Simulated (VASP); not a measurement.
Here is a VASP 6.6.1 calculation.

The input INCAR:

```
PREC     = Accurate       # precision mode
ENCUT    = 600            # plane-wave cutoff, eV
EDIFF    = 1E-6           # SCF threshold, eV
ISMEAR   = 0              # smearing method
SIGMA    = 0.1            # smearing width, eV
LREAL    = False          # projectors in reciprocal space
LASPH    = True           # aspherical terms in the spheres
NELM     = 120            # most SCF steps
ALGO     = Normal         # electronic algorithm
ISIF     = 2              # what is computed and relaxed
LWAVE    = False          # write WAVECAR
LCHARG   = False          # write CHGCAR
GGA      = PE             # functional
NBANDS   = 15             # bands
GGA_COMPAT= False
```

KPOINTS

```
regular mesh
0
Gamma
  6 6 2
```

The input POSCAR:

```
AlC
1.0
    2.5587953308      0.0000000000      0.0000000000
   -1.2793976654      2.2159817595      0.0000000000
    0.0000000000      0.0000000000     10.0005336353
Al C
2 2
Direct
    0.3333333333      0.6666666667      0.3723544365
    0.6666666667      0.3333333333      0.6276455635
    0.3333333333      0.6666666667      0.0000035885
    0.6666666667      0.3333333333      0.9999964115
```

Potentials or basis: VASP PAW PBE potentials, release 64 (Al, C).

Run with:

```console
$ cat potpaw_PBE.64/Al/POTCAR potpaw_PBE.64/C/POTCAR > POTCAR
$ mpirun -np 1 vasp_std > vasp.out
```

Q: Predict the band gap on the k mesh.

A: Zero (bands 7 and 8 overlap by 0.27 eV).

Q: What does it give for the pressure?

A: 0.5 GPa.

Q: Estimate the largest force.

A: 0.293 eV/Å.

Stress tensor (GPa, compression positive):
```
 1.56  0.00  0.00
 0.00  1.56  0.00
 0.00  0.00 -1.55
```

Caveat: the k points lie up to 0.47 Å⁻¹ apart.

The PBE single point behind this (4 atoms in its input) took 14 s of wall time on one MPI rank of Intel Xeon 8481C. The host was shared with other jobs, which can slow a run.
